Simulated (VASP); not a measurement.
# TiTe (F-43m) in VASP: single point with PBE+U

Aim: the single point of TiTe with PBE+U.

All numbers are computed with VASP 6.6.1; they aren't measurements. Logs are shortened: lines on timing, memory, paths and dates and some standing lists are left out, and cuts for length are marked.

### Step 1. The cell of the first run

Symmetry: F-43m, No. 216, cubic system. The conventional cell has a = 6.621 Å, b = 6.621 Å, c = 6.621 Å, α = 90.00°, β = 90.00°, γ = 90.00°. Within 3.8 Å of Ti (site symmetry -43m) lie 4 Te at 2.87 Å. Within 3.8 Å of Te (site symmetry -43m) lie 4 Ti at 2.87 Å.

### Step 2. Single point, PBE+U, collinear spin

The input, INCAR:

```
SYSTEM = TiTe
PREC = Accurate
ENCUT = 520
EDIFF = 1E-7
ISMEAR = 0
SIGMA = 0.05
LREAL = .FALSE.
LASPH = .TRUE.
NELM = 150
ALGO = Normal
ISIF = 2
LWAVE = .FALSE.
LCHARG = .FALSE.
ISPIN = 2
MAGMOM = 2 -2 0 0
LORBIT = 11
LMAXMIX = 4
LDAU = .TRUE.
LDAUTYPE = 1
LDAUL = 2 -1
LDAUU = 4 0
LDAUJ = 0.5 0
LDAUPRINT = 1
GGA = PE
NBANDS = 30
```

The input, KPOINTS:

```
Automatic mesh
0
G
  5 5 5
  0 0 0
```

The input, POSCAR:

```
TiTe
1.0
    0.0000000000      3.3105989600      3.3105989600
    3.3105989600      0.0000000000      3.3105989600
    6.6211979200      6.6211979200      0.0000000000
Ti Te
2 2
Direct
    0.0000000000      0.0000000000      0.0000000000
    0.0000000000      0.0000000000      0.5000000000
    0.2500000000      0.2500000000      0.1250000000
    0.2500000000      0.2500000000      0.6250000000
```

Potentials or basis: VASP PAW PBE potentials, release 64 (Ti_sv, Te).

The run is started by

```
$ cat potpaw_PBE.64/Ti_sv/POTCAR potpaw_PBE.64/Te/POTCAR > POTCAR
$ mpirun -np 1 vasp_std > vasp.out
```

OUTCAR:

```text
SYSTEM = TiTe
   PREC = Accurate
   ENCUT = 520
   EDIFF = 1E-7
   ISMEAR = 0
   LREAL = .FALSE.
   LASPH = .TRUE.
   NELM = 150
   ISIF = 2
   ISPIN = 2
   LORBIT = 11
   GGA = PE

 ion  position               nearest neighbor table
   1  0.000  0.000  0.000-   3 2.87   4 2.87   3 2.87   3 2.87
   2  0.000  0.000  0.500-   3 2.87   4 2.87   4 2.87   4 2.87
   3  0.250  0.250  0.125-   1 2.87   1 2.87   1 2.87   2 2.87
   4  0.250  0.250  0.625-   2 2.87   2 2.87   1 2.87   2 2.87

  LATTYP: Found a trigonal (rhomboedric) cell.
 ALAT       =     8.1092781950
 COS(alpha) =     0.8333333333

  Lattice vectors:

 A1 = (   6.6211979200,   3.3105989600,  -3.3105989600)
 A2 = (   3.3105989600,   3.3105989600,  -6.6211979200)
 A3 = (   3.3105989600,   6.6211979200,  -3.3105989600)

Analysis of symmetry for initial positions (statically):
=====================================================================
 Subroutine PRICEL returns following result:

  LATTYP: Found a face centered cubic cell.
 ALAT       =     6.6211979200
[... 12 lines left out ...]
 Subroutine GETGRP returns: Found  6 space group operations
 (whereof  6 operations were pure point group operations)
 out of a pool of 12 trial point group operations.

The static configuration has the point symmetry C_3v.

Analysis of symmetry for dynamics (positions and initial velocities):
=====================================================================
 Subroutine PRICEL returns following result:

  LATTYP: Found a face centered cubic cell.
 ALAT       =     6.6211979200
[... 12 lines left out ...]
 Subroutine GETGRP returns: Found  6 space group operations
 (whereof  6 operations were pure point group operations)
 out of a pool of 12 trial point group operations.

The dynamic configuration has the point symmetry C_3v.

Analysis of structural, dynamic, and magnetic symmetry:
=====================================================================
 Subroutine PRICEL returns following result:

  LATTYP: Found a face centered cubic cell.
 ALAT       =     6.6211979200
[... 12 lines left out ...]
 Subroutine GETGRP returns: Found  6 space group operations
 (whereof  6 operations were pure point group operations)
 out of a pool of 12 trial point group operations.

The overall configuration has the point symmetry C_3v.

 Subroutine INISYM returns: Found  6 space group operations
 (whereof  6 operations are pure point group operations),
[... 196 lines left out ...]
  o =  0.0580  v =  0.0000  0.0000  0.0000  0.0000  0.0000 -0.3482 -0.8137  0.0023  0.4655 -0.0049      0.0000  0.0000  0.0000  0.0000  0.0000  0.0000  0.0000  0.0000  0.0000  0.0000
  o =  0.8174  v =  0.0000  0.0000  0.0000  0.0000  0.0000 -0.0044 -0.0022 -1.0000 -0.0022 -0.0000      0.0000  0.0000  0.0000  0.0000  0.0000  0.0000  0.0000  0.0000  0.0000  0.0000
  o =  0.8174  v =  0.0000  0.0000  0.0000  0.0000  0.0000  0.0000 -0.0038  0.0000  0.0038  1.0000      0.0000  0.0000  0.0000  0.0000  0.0000  0.0000  0.0000  0.0000  0.0000  0.0000

 number of electron      36.0000002 magnetization       0.0000000

 Free energy of the ion-electron system (eV)
  ---------------------------------------------------
  ext. energy  EPLUGINS =         0.00000000
  ---------------------------------------------------
  free energy    TOTEN  =       -19.77313849 eV

  energy without entropy =      -19.77313849  energy(sigma->0) =      -19.77313849

 E-fermi :   3.4683     XC(G=0):  -8.0954

 val. band max:        3.2444599018   @ k =  -0.2000   0.4000   0.2000
 cond. band min:       4.8407525679   @ k =   0.4000   0.0000   0.0000
 fundamental gap:      1.5962926661
 Fermi energy:         3.4683317781

 spin component 1

 k-point     1 :       0.0000    0.0000    0.0000
  band No.  band energies     occupation
      1     -53.5330      1.00000
      2     -51.9693      1.00000
      3     -29.8464      1.00000
      4     -29.8385      1.00000
      5     -29.8384      1.00000
      6     -28.2978      1.00000
[... 616 lines left out ...]
     29       9.4357      0.00000
     30       9.7919      0.00000
 Fermi energy:         3.4683317781

 spin component 2

 k-point     1 :       0.0000    0.0000    0.0000
  band No.  band energies     occupation
      1     -53.5330      1.00000
      2     -51.9693      1.00000
      3     -29.8464      1.00000
      4     -29.8385      1.00000
      5     -29.8384      1.00000
      6     -28.2978      1.00000
[... 616 lines left out ...]
     29       9.4357      0.00000
     30       9.7919      0.00000

------------------------ aborting loop because EDIFF is reached ----------------------------------------

  FORCE on cell =-STRESS in cart. coord.  units (eV):
  Direction    XX          YY          ZZ          XY          YZ          ZX
  --------------------------------------------------------------------------------------
  -------------------------------------------------------------------------------------
  Total        0.9639085      0.9639085      0.9639085      0.0282035     -0.0282035     -0.0282035
  in kB       10.6406141     10.6406141     10.6406141      0.3113389     -0.3113389     -0.3113389
  external PRESSURE =      10.6406141 kB  Pullay stress =       0.0000000 kB

 VOLUME and BASIS-vectors are now :
 -----------------------------------------------------------------------------
  energy-cutoff  :      520.00
  volume of cell :      145.14
      direct lattice vectors                 reciprocal lattice vectors
     0.000000000  3.310598960  3.310598960    -0.151030072  0.151030072  0.151030072
     3.310598960  0.000000000  3.310598960     0.151030072 -0.151030072  0.151030072
     6.621197920  6.621197920  0.000000000     0.075515036  0.075515036 -0.075515036

 POSITION                                       TOTAL-FORCE (eV/Angst)
 -----------------------------------------------------------------------------------
      0.00000      0.00000      0.00000         0.014728      0.014728     -0.014728
      3.31060      3.31060      0.00000         0.014728      0.014728     -0.014728
      1.65530      1.65530      1.65530        -0.014728     -0.014728      0.014728
      4.96590      4.96590      1.65530        -0.014728     -0.014728      0.014728
 -----------------------------------------------------------------------------------
    total drift:                                0.000034      0.000034     -0.000037

  FREE ENERGIE OF THE ION-ELECTRON SYSTEM (eV)
  ---------------------------------------------------
  free  energy   TOTEN  =       -19.7731384852 eV

  energy  without entropy=      -19.7731384852  energy(sigma->0) =      -19.77313849

 total charge

# of ion       s       p       d       tot
------------------------------------------
    1        2.142   6.037   1.948  10.126
    2        2.142   6.037   1.948  10.126
    3        1.331   2.160   0.016   3.508
    4        1.331   2.160   0.016   3.508
--------------------------------------------------
tot          6.946  16.395   3.928  27.269

 magnetization (x)

# of ion       s       p       d       tot
------------------------------------------
    1        0.017   0.011   1.639   1.667
    2       -0.017  -0.011  -1.639  -1.667
    3       -0.003  -0.023   0.006  -0.020
    4        0.003   0.023  -0.006   0.020
--------------------------------------------------
tot          0.000   0.000  -0.000  -0.000
```

stdout:

```text
POSCAR found type information on POSCAR TiTe
 POSCAR found :  2 types and       4 ions
 scaLAPACK will be used
 LDA part: xc-table for (Slater+PW92), standard interpolation
 POSCAR, INCAR and KPOINTS ok, starting setup
 FFT: planning ... GRIDC
 FFT: planning ... GRID_SOFT
 FFT: planning ... GRID
 WAVECAR not read
 entering main loop
```

Wall time 7.5 min (1 thread of AMD EPYC 7R13, shared host); peak memory 0.38 GiB.

Results:

```
Free energy                                           : -19.7731 eV
Pressure                                              : 1.1 GPa
Band gap on the k mesh                                : 1.60 eV
Net moment                                            : 0.00 μB per cell
Site moments                                          : Ti +1.67, -1.67; Te -0.02, +0.02 μB
Valence electrons inside the program's atomic spheres : Ti 10.13; Te 3.51
```

Eigenvalues of the final occupation matrices:
| site | spin | trace | eigenvalues |
| --- | --- | --- | --- |
| site 1 d | 1 | 1.81 | 0.06 0.06 0.06 0.82 0.82 |
| site 1 d | 2 | 0.16 | 0.01 0.01 0.05 0.05 0.05 |
| site 2 d | 1 | 0.16 | 0.01 0.01 0.05 0.05 0.05 |
| site 2 d | 2 | 1.81 | 0.06 0.06 0.06 0.82 0.82 |

Caveat: spin-orbit coupling is left out, which moves the levels of the heavy elements; an odd mesh through Γ misses points on the zone boundary, where band edges can lie; the U is typed as a test and isn't derived for this compound.
